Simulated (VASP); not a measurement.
# Co (P6_3/mmc) in VASP: notebook

Runs on Co. Level: LDA. Tasks: single point.

All numbers are computed with VASP 6.6.1; they aren't measurements. Logs are shortened: lines on timing, memory, paths and dates and some standing lists are left out, and cuts for length are marked.

### Step 1. The cell of the first run

Symmetry: P6_3/mmc, No. 194, hexagonal system. The conventional cell has a = 2.367 Å, b = 2.367 Å, c = 3.813 Å, α = 90.00°, β = 90.00°, γ = 120.00°. Within 3.1 Å of Co (site symmetry -6m2) lie 12 Co at 2.35 to 2.37 Å.

### Step 2. Single point, LDA (9.25 Å³/atom)

Input file INCAR:

```
PREC = Accurate
ENCUT = 690
EDIFF = 1E-6
ISMEAR = -1
SIGMA = 0.1
LREAL = F
LASPH = T
NELM = 120
ALGO = Normal
ISIF = 2
LWAVE = F
LCHARG = F
NBANDS = 24
GGA_COMPAT = F
```

Input file KPOINTS:

```
regular mesh
0
Gamma
  25 25 13
```

Input file POSCAR:

```
Co
1.0
    2.3671380643      0.0000000000      0.0000000000
   -1.1835690321      2.0500016980      0.0000000000
    0.0000000000      0.0000000000      3.8134429090
Co
2
Direct
    0.3333333333      0.6666666667      0.2500000000
    0.6666666667      0.3333333333      0.7500000000
```

Potentials or basis: VASP PAW LDA potentials, release 64 (Co_sv).

On the command line:

```console
> cat potpaw_LDA.64/Co_sv/POTCAR > POTCAR
> mpirun -np 1 vasp_std > vasp.out
```

OUTCAR:

```text
PREC = Accurate
   ENCUT = 690
   EDIFF = 1E-6
   ISMEAR = -1
   LREAL = F
   LASPH = T
   NELM = 120
   ISIF = 2

 ion  position               nearest neighbor table
   1  0.333  0.667  0.250-   2 2.35   2 2.35   2 2.35   2 2.35   2 2.35   2 2.35
   2  0.667  0.333  0.750-   1 2.35   1 2.35   1 2.35   1 2.35   1 2.35   1 2.35

  LATTYP: Found a hexagonal cell.
 ALAT       =     2.3671380643
 C/A-ratio  =     1.6109930242

  Lattice vectors:

 A1 = (   2.3671380643,   0.0000000000,   0.0000000000)
 A2 = (  -1.1835690321,   2.0500016980,   0.0000000000)
 A3 = (   0.0000000000,   0.0000000000,   3.8134429090)

Analysis of symmetry for initial positions (statically):
=====================================================================
 Subroutine PRICEL returns:
 Original cell was already a primitive cell.

 Routine SETGRP: Setting up the symmetry group for a
 hexagonal supercell.

 Subroutine GETGRP returns: Found 24 space group operations
 (whereof 12 operations were pure point group operations)
 out of a pool of 24 trial point group operations.

The static configuration has the point symmetry D_3d.
 The point group associated with its full space group is D_6h.

Analysis of symmetry for dynamics (positions and initial velocities):
=====================================================================
 Subroutine PRICEL returns:
 Original cell was already a primitive cell.

 Routine SETGRP: Setting up the symmetry group for a
 hexagonal supercell.

 Subroutine GETGRP returns: Found 24 space group operations
 (whereof 12 operations were pure point group operations)
 out of a pool of 24 trial point group operations.

The dynamic configuration has the point symmetry D_3d.
 The point group associated with its full space group is D_6h.

 Subroutine INISYM returns: Found 24 space group operations
 (whereof 12 operations are pure point group operations),
 and found     1 'primitive' translations

----------------------------------------------------------------------------------------

                                     Primitive cell

  volume of cell :      18.5053

  direct lattice vectors                    reciprocal lattice vectors
     2.367138064  0.000000000  0.000000000     0.422451067  0.243902237  0.000000000
    -1.183569032  2.050001698  0.000000000     0.000000000  0.487804474  0.000000000
     0.000000000  0.000000000  3.813442909     0.000000000  0.000000000  0.262230227

  length of vectors
     2.367138064  2.367138064  3.813442909     0.487804474  0.487804474  0.262230227

  position of ions in fractional coordinates (direct lattice)
     0.333333333  0.666666667  0.250000000
     0.666666667  0.333333333  0.750000000

  ion indices of the primitive-cell ions
   primitive index   ion index
                 1           1
                 2           2

----------------------------------------------------------------------------------------

 KPOINTS: regular mesh

Automatic generation of k-mesh.
 Grid dimensions read from file:
 generate k-points for:   25   25   13

 Generating k-lattice:

  Cartesian coordinates                     Fractional coordinates (reciprocal lattice)
     0.016898043  0.009756089  0.000000000     0.040000000  0.000000000  0.000000000
     0.000000000  0.019512179  0.000000000     0.000000000  0.040000000  0.000000000
     0.000000000  0.000000000  0.020171556     0.000000000  0.000000000  0.076923077

  Length of vectors
     0.019512179  0.019512179  0.020171556

  Shift w.r.t. Gamma in fractional coordinates (k-lattice)
     0.000000000  0.000000000  0.000000000

 Subroutine IBZKPT returns following result:
 ===========================================

 Found    455 irreducible k-points:

 Following reciprocal coordinates:
            Coordinates               Weight
  0.000000  0.000000  0.000000      1.000000
  0.040000  0.000000  0.000000      6.000000
  0.080000  0.000000  0.000000      6.000000
  0.120000 -0.000000  0.000000      6.000000
  0.160000  0.000000  0.000000      6.000000
  0.200000  0.000000  0.000000      6.000000
[... 16 lines left out ...]
  0.400000  0.040000  0.000000     12.000000
  0.440000  0.040000  0.000000     12.000000
 [... further k-points ...]
   k-points           NKPTS =    455   k-points in BZ     NKDIM =    455   number of bands    NBANDS=     24
   number of dos      NEDOS =    301   number of ions     NIONS =      2
   total plane-waves  NPLWV =  14400
   dimension x,y,z NGX =    20 NGY =   20 NGZ =   36
   dimension x,y,z NGXF=    40 NGYF=   40 NGZF=   72
   ions per type =               2
   NGX,Y,Z   is equivalent  to a cutoff of  14.05, 14.05, 15.69 a.u.
   NGXF,Y,Z  is equivalent  to a cutoff of  28.09, 28.09, 31.39 a.u.
 SYSTEM =  unknown system
   PREC   = accura    normal or accurate (medium, high low for compatibility)
   ISTART =      0    job   : 0-new  1-cont  2-samecut
   ICHARG =      2    charge: 1-file 2-atom 10-const
   ISPIN  =      1    spin polarized calculation?
   LNONCOLLINEAR =      F non collinear calculations
   LSORBIT =      F    spin-orbit coupling
   LASPH  =      T    aspherical Exc in radial PAW
   ENCUT  =  690.0 eV  50.71 Ry    7.12 a.u.   5.07  5.07  8.17*2*pi/ulx,y,z
   NELM   =    120;   NELMIN=  2; NELMDL= -5     # of ELM steps
   EDIFF  = 0.1E-05   stopping-criterion for ELM
   LREAL  =      F    real-space projection
   EDIFFG = 0.1E-04   stopping-criterion for IOM
   NSW    =      0    number of steps for IOM
   IBRION =     -1    ionic relax: 0-MD 1-quasi-New 2-CG
   NFREE  =      0    steps in history (QN), initial steepest desc. (CG)
   ISIF   =      2    stress and relaxation
   ISYM   =      2    0-nonsym 1-usesym 2-fastsym
   POTIM  = 0.5000    time-step for ionic-motion
   TEBEG  =    0.0;   TEEND  =   0.0 temperature during run
   PSTRESS=    0.0 pullay stress
   NELECT =      34.0000    total number of electrons
   NUPDOWN=      -1.0000    fix difference up-down
   EMIN   =  10.00;   EMAX   =-10.00  energy-range for DOS
   EFERMI =   0.00;   METHOD = LEGACY
   ISMEAR =    -1;   SIGMA  =   0.10  broadening in eV -4-tet -1-fermi 0-gaus
   EFERMI_NEDOS =   21; number of points for ismear=-14 and -15
   IALGO  =     38    algorithm
   IMIX   =      4    mixing-type and parameters
     AMIX     =   0.40;   BMIX     =  1.00
     AMIX_MAG =   1.60;   BMIX_MAG =  1.00
  volume/ion in A,a.u.               =       9.25        62.44
  Fermi-wavevector in a.u.,A,eV,Ry     =   2.005100  3.789090 54.701237  4.020427
  Thomas-Fermi vector in A             =   3.019409
   LORBIT       =      0    0 simple, 1 ext, 2 COOP (PROOUT), +10 PAW based schemes
   GGA     = CA    functional components
   LHFCALC =     F    Hartree Fock is set to
   AEXX    =    0.0000 exact exchange contribution
   IVDW    =     0    specifies the selected vdW correction
   LEPSILON=     F    determine dielectric tensor
   LRPA    =     F    only Hartree local field effects (RPA)
 non-spin polarized calculation
  energy-cutoff  :      690.00
  volume of cell :       18.51
 maximum number of plane-waves:       779
   NGX = 11   NGY = 11   NGZ = 17

 number of electron      34.0000044 magnetization

 Free energy of the ion-electron system (eV)
  ---------------------------------------------------
  ext. energy  EPLUGINS =         0.00000000
  ---------------------------------------------------
  free energy    TOTEN  =       -16.22499903 eV

  energy without entropy =      -16.07241029  energy(sigma->0) =      -16.14870466

 E-fermi :  14.3755     XC(G=0): -15.3781

 val. band max:       14.3752978391   @ k =   0.4400   0.0000   0.3077
 cond. band min:      14.3769955752   @ k =   0.2800   0.1200   0.1538
 fundamental gap:      0.0016977361
 Fermi energy:        14.3755491684

 k-point     1 :       0.0000    0.0000    0.0000
  band No.  band energies     occupation
      1     -80.0125      2.00000
      2     -79.8884      2.00000
      3     -44.1376      2.00000
      4     -43.5931      2.00000
      5     -43.5931      2.00000
      6     -43.5229      2.00000
[... 16 lines left out ...]
     23      41.0253      0.00000
     24      41.3951      0.00000

 k-point     2 :       0.0400    0.0000    0.0000
  band No.  band energies     occupation
      1     -80.0109      2.00000
      2     -79.8876      2.00000
      3     -44.1344      2.00000
      4     -43.5997      2.00000
      5     -43.5954      2.00000
      6     -43.5242      2.00000
[... 16 lines left out ...]
     23      39.9695      0.00000
     24      40.7085      0.00000

 k-point     3 :       0.0800    0.0000    0.0000
  band No.  band energies     occupation
      1     -80.0062      2.00000
      2     -79.8855      2.00000
      3     -44.1251      2.00000
      4     -43.6196      2.00000
      5     -43.6018      2.00000
      6     -43.5341      2.00000
[... 16 lines left out ...]
     23      38.8145      0.00000
     24      39.3922      0.00000

 k-point     4 :       0.1200   -0.0000    0.0000
  band No.  band energies     occupation
      1     -79.9987      2.00000
      2     -79.8823      2.00000
      3     -44.1101      2.00000
      4     -43.6515      2.00000
      5     -43.6120      2.00000
      6     -43.5667      2.00000
[... 16 lines left out ...]
     23      38.0958      0.00000
     24      38.1823      0.00000

 k-point     5 :       0.1600    0.0000    0.0000
  band No.  band energies     occupation
      1     -79.9887      2.00000
      2     -79.8781      2.00000
      3     -44.0898      2.00000
      4     -43.6936      2.00000
      5     -43.6253      2.00000
      6     -43.6093      2.00000
[... 16 lines left out ...]
     23      36.8536      0.00000
     24      37.7602      0.00000

 k-point     6 :       0.2000    0.0000    0.0000
  band No.  band energies     occupation
      1     -79.9767      2.00000
      2     -79.8735      2.00000
      3     -44.0648      2.00000
      4     -43.7431      2.00000
      5     -43.6587      2.00000
      6     -43.6404      2.00000
[... 16 lines left out ...]
     23      35.6802      0.00000
     24      37.3373      0.00000
[... 379 lines left out ...]
 k-point    21 :       0.3200    0.0400    0.0000
  band No.  band energies     occupation
      1     -79.9280      2.00000
      2     -79.8590      2.00000
      3     -43.9540      2.00000
      4     -43.9281      2.00000
      5     -43.8387      2.00000
      6     -43.6973      2.00000
[... 16 lines left out ...]
     23      31.7813      0.00000
     24      32.9246      0.00000

 k-point    22 :       0.3600    0.0400    0.0000
  band No.  band energies     occupation
      1     -79.9158      2.00000
      2     -79.8571      2.00000
      3     -43.9705      2.00000
      4     -43.9225      2.00000
      5     -43.8770      2.00000
      6     -43.7103      2.00000
[... 16 lines left out ...]
     23      31.1351      0.00000
     24      31.5859      0.00000

 k-point    23 :       0.4000    0.0400    0.0000
  band No.  band energies     occupation
      1     -79.9057      2.00000
      2     -79.8564      2.00000
      3     -44.0029      2.00000
      4     -43.9061      2.00000
      5     -43.8949      2.00000
      6     -43.7202      2.00000
[... 16 lines left out ...]
     23      30.3647      0.00000
     24      30.6226      0.00000

 k-point    24 :       0.4400    0.0400    0.0000
  band No.  band energies     occupation
      1     -79.8989      2.00000
      2     -79.8564      2.00000
      3     -44.0231      2.00000
      4     -43.9244      2.00000
      5     -43.8752      2.00000
      6     -43.7264      2.00000
[... 16 lines left out ...]
     23      29.3662      0.00000
     24      30.2472      0.00000

 [... further k-points ...]
[... 5 lines left out ...]
  --------------------------------------------------------------------------------------
  -------------------------------------------------------------------------------------
  Total        1.4698886      1.4698886      1.5056958      0.0000000      0.0000000     -0.0000000
  in kB      127.2623552    127.2623552    130.3625213      0.0000000      0.0000000     -0.0000000
  external PRESSURE =     128.2957439 kB  Pullay stress =       0.0000000 kB

 VOLUME and BASIS-vectors are now :
 -----------------------------------------------------------------------------
  energy-cutoff  :      690.00
  volume of cell :       18.51
      direct lattice vectors                 reciprocal lattice vectors
     2.367138064  0.000000000  0.000000000     0.422451067  0.243902237  0.000000000
    -1.183569032  2.050001698  0.000000000     0.000000000  0.487804474  0.000000000
     0.000000000  0.000000000  3.813442909     0.000000000  0.000000000  0.262230227

 POSITION                                       TOTAL-FORCE (eV/Angst)
 -----------------------------------------------------------------------------------
     -0.00000      1.36667      0.95336         0.000000      0.000000      0.000000
      1.18357      0.68333      2.86008        -0.000000     -0.000000      0.000000
 -----------------------------------------------------------------------------------
    total drift:                               -0.000000      0.000000     -0.000000

  FREE ENERGIE OF THE ION-ELECTRON SYSTEM (eV)
  ---------------------------------------------------
  free  energy   TOTEN  =       -16.2249990303 eV

  energy  without entropy=      -16.0724102938  energy(sigma->0) =      -16.14870466
```

Wall time 3.2 min (1 thread of Intel Xeon Platinum 8259CL at 2.50GHz (Skylake/Cascade Lake), shared host); peak memory 0.32 GiB.

Results:

| Quantity | Value |
| --- | --- |
| Free energy | -16.2250 eV |
| Pressure | 12.8 GPa |
| Band gap on the k mesh | zero (bands 17 and 18 overlap by 1.85 eV) |

Caveat: the cell stands under pressure; the run has no spin polarisation. Spin polarisation is off, so any magnetic state and its effect on volume and gap are missing.

### Step 3. Single point, LDA

This run uses another cell than the first one, of 9.64 Å³/atom.

Input file INCAR:

```
  PREC = Accurate
  ENCUT = 600
  EDIFF = 1E-6
  ISMEAR = -1
  SIGMA = 0.1
  LREAL = False
  LASPH = True
  NELM = 120
  ALGO = Normal
  ISIF = 2
  LWAVE = False
  LCHARG = False
  NBANDS = 16
  GGA_COMPAT = False
```

Input file KPOINTS:

```
Automatic mesh
0
Gamma
  15 15 8
```

Input file POSCAR:

```
Co
1.0
    2.3995686430      0.0000000000      0.0000000000
   -1.1997843215      2.0780874030      0.0000000000
    0.0000000000      0.0000000000      3.8656883379
Co
2
Direct
    0.3333333333      0.6666666667      0.2500000000
    0.6666666667      0.3333333333      0.7500000000
```

Potentials or basis: VASP PAW LDA potentials, release 64 (Co).

On the command line:

```console
> cat potpaw_LDA.64/Co/POTCAR > POTCAR
> mpirun -np 1 vasp_std > vasp.out
```

OUTCAR:

```text
PREC = Accurate
   ENCUT = 600
   EDIFF = 1E-6
   ISMEAR = -1
   LREAL = False
   LASPH = True
   NELM = 120
   ISIF = 2

 ion  position               nearest neighbor table
   1  0.333  0.667  0.250-   2 2.38   2 2.38   2 2.38   2 2.38   2 2.38   2 2.38
   2  0.667  0.333  0.750-   1 2.38   1 2.38   1 2.38   1 2.38   1 2.38   1 2.38

  LATTYP: Found a hexagonal cell.
 ALAT       =     2.3995686430
 C/A-ratio  =     1.6109930213

  Lattice vectors:

 A1 = (   2.3995686430,   0.0000000000,   0.0000000000)
 A2 = (  -1.1997843215,   2.0780874030,   0.0000000000)
 A3 = (   0.0000000000,   0.0000000000,   3.8656883379)

Analysis of symmetry for initial positions (statically):
=====================================================================
 Subroutine PRICEL returns:
 Original cell was already a primitive cell.

 Routine SETGRP: Setting up the symmetry group for a
 hexagonal supercell.

 Subroutine GETGRP returns: Found 24 space group operations
[... 158 lines left out ...]

 Free energy of the ion-electron system (eV)
  ---------------------------------------------------
  ext. energy  EPLUGINS =         0.00000000
  ---------------------------------------------------
  free energy    TOTEN  =       -16.16120112 eV

  energy without entropy =      -16.00062180  energy(sigma->0) =      -16.08091146

 E-fermi :  11.7646     XC(G=0): -14.4628

 val. band max:       11.7603421402   @ k =   0.4000   0.2000   0.1250
 cond. band min:      11.7673545343   @ k =   0.2667   0.0000   0.3750
 fundamental gap:      0.0070123941
 Fermi energy:        11.7645915610

 k-point     1 :       0.0000    0.0000    0.0000
  band No.  band energies     occupation
      1       2.1785      2.00000
      2       6.4177      2.00000
      3       9.6305      2.00000
      4       9.6552      2.00000
      5       9.6552      2.00000
      6      10.0669      2.00000
[... 433 lines left out ...]
      3       7.4872      2.00000
      4       8.5858      2.00000
      5       9.2452      2.00000
      6       9.5179      2.00000
[... 8 lines left out ...]
     15      24.4326      0.00000
     16      26.4981      0.00000

 [... further k-points ...]
[... 5 lines left out ...]
  --------------------------------------------------------------------------------------
  -------------------------------------------------------------------------------------
  Total       -0.1187319     -0.1187319     -0.1413556     -0.0000000      0.0000000      0.0000000
  in kB       -9.8685661     -9.8685661    -11.7489675     -0.0000000      0.0000000      0.0000000
  external PRESSURE =     -10.4953665 kB  Pullay stress =       0.0000000 kB

 VOLUME and BASIS-vectors are now :
 -----------------------------------------------------------------------------
  energy-cutoff  :      600.00
  volume of cell :       19.28
      direct lattice vectors                 reciprocal lattice vectors
     2.399568643  0.000000000  0.000000000     0.416741568  0.240605857  0.000000000
    -1.199784321  2.078087403  0.000000000     0.000000000  0.481211713  0.000000000
     0.000000000  0.000000000  3.865688338     0.000000000  0.000000000  0.258686141

 POSITION                                       TOTAL-FORCE (eV/Angst)
 -----------------------------------------------------------------------------------
     -0.00000      1.38539      0.96642         0.000000      0.000000      0.000000
      1.19978      0.69270      2.89927        -0.000000     -0.000000      0.000000
 -----------------------------------------------------------------------------------
    total drift:                                0.000000     -0.000000     -0.000000

  FREE ENERGIE OF THE ION-ELECTRON SYSTEM (eV)
  ---------------------------------------------------
  free  energy   TOTEN  =       -16.1612011186 eV

  energy  without entropy=      -16.0006218028  energy(sigma->0) =      -16.08091146
```

OSZICAR:

```text
N       E                     dE             d eps       ncg     rms          rms(c)
DAV:   1     0.799477958208E+02    0.79948E+02   -0.92592E+03  4448   0.178E+03
DAV:   2    -0.162783854391E+02   -0.96226E+02   -0.88221E+02  4328   0.257E+02
DAV:   3    -0.187881669258E+02   -0.25098E+01   -0.24476E+01  5208   0.572E+01
DAV:   4    -0.188296784454E+02   -0.41512E-01   -0.41497E-01  6168   0.564E+00
DAV:   5    -0.188300538307E+02   -0.37539E-03   -0.37538E-03  5336   0.518E-01    0.165E+01
DAV:   6    -0.165531518537E+02    0.22769E+01   -0.10625E+01  4680   0.727E+01    0.484E+00
DAV:   7    -0.162115719631E+02    0.34158E+00   -0.14113E+00  5280   0.246E+01    0.226E+00
DAV:   8    -0.161677942383E+02    0.43778E-01   -0.18333E-02  7048   0.240E+00    0.714E-01
DAV:   9    -0.161613293511E+02    0.64649E-02   -0.12216E-03  6352   0.427E-01    0.839E-02
DAV:  10    -0.161612105957E+02    0.11876E-03   -0.88711E-05  5072   0.107E-01    0.356E-02
DAV:  11    -0.161612011853E+02    0.94104E-05   -0.61116E-06  6640   0.391E-02    0.495E-03
DAV:  12    -0.161612011186E+02    0.66739E-07   -0.68100E-07  3328   0.123E-02
   1 F= -.16161201E+02 E0= -.16080911E+02  d E =-.160579E+00
```

It took 71 s on 1 thread of Intel Xeon 8481C, shared host; peak memory 0.16 GiB.

What came out:

```
Free energy            : -16.1612 eV
Pressure               : -1.0 GPa
Band gap on the k mesh : zero (bands 9 and 10 overlap by 1.74 eV)
```

Levels at points of the mesh, in eV from the Fermi level:
```csv
k point,band 6,band 7,band 8,band 9,band 10,band 11,band 12,band 13
"(0.00, 0.00, 0.00)",-1.70,-1.70,-1.28,-1.28,-0.06,0.12,0.12,7.95
"(0.00, 0.00, 0.50)",-2.20,-2.20,-2.20,-0.26,-0.26,-0.26,-0.26,16.72
```

Caveat: the run has no spin polarisation. Spin polarisation is off, so any magnetic state and its effect on volume and gap are missing.
